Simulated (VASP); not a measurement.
A run of VASP 6.6.1:

POSCAR

```
BP
1.0
    0.0000000000      2.2683278632      2.2683278632
    2.2683278632      0.0000000000      2.2683278632
    2.2683278632      2.2683278632      0.0000000000
B P
1 1
Direct
    0.0000000000      0.0000000000      0.0000000000
    0.2500000000      0.2500000000      0.2500000000
```

INCAR.step1

```
PREC     = Accurate       # precision mode
ENCUT    = 550            # plane-wave cutoff, eV
ISMEAR   = 0              # smearing method
SIGMA    = 0.01           # smearing width, eV
LREAL    = F              # projectors in reciprocal space
LASPH    = T              # aspherical terms in the spheres
NELM     = 120            # most SCF steps
NBANDS   = 11             # bands
GGA      = PE             # functional
ALGO     = Normal         # electronic algorithm
EDIFF    = 1E-5           # SCF threshold, eV
LWAVE    = T              # write WAVECAR
LCHARG   = F              # write CHGCAR
GGA_COMPAT= F
```

Contents of INCAR.step2:

```
PREC     = Accurate       # precision mode
ENCUT    = 550            # plane-wave cutoff, eV
EDIFF    = 1E-6           # SCF threshold, eV
ISMEAR   = 0              # smearing method
SIGMA    = 0.01           # smearing width, eV
LREAL    = F              # projectors in reciprocal space
LASPH    = T              # aspherical terms in the spheres
NELM     = 120            # most SCF steps
ALGO     = Normal         # electronic algorithm
ISIF     = 2              # what is computed and relaxed
LWAVE    = F              # write WAVECAR
LCHARG   = T              # write CHGCAR
METAGGA  = R2SCAN         # meta-GGA
LMIXTAU  = T            
LELF     = T              # ELF
LVHAR    = T            
NBANDS   = 11             # bands
ISTART   = 1            
GGA_COMPAT= F
```

File KPOINTS:

```
regular mesh
0
Gamma
  8 8 8
```

Potentials or basis: VASP PAW PBE potentials, release 64 (B, P).

Run with:

```bash
$ cat potpaw_PBE.64/B/POTCAR potpaw_PBE.64/P/POTCAR > POTCAR
$ cp INCAR.step1 INCAR
$ mpirun -np 1 vasp_std > vasp.out
$ cp INCAR.step2 INCAR
$ mpirun -np 1 vasp_std > vasp.out
```

Hardware: 1 thread of Intel Xeon 8481C (shared host).

How long does it take, and how much memory?

Run time: 40 s on 1 thread of Intel Xeon 8481C, with other jobs on the host, peak memory 0.16 GiB. Counts: k points 29.
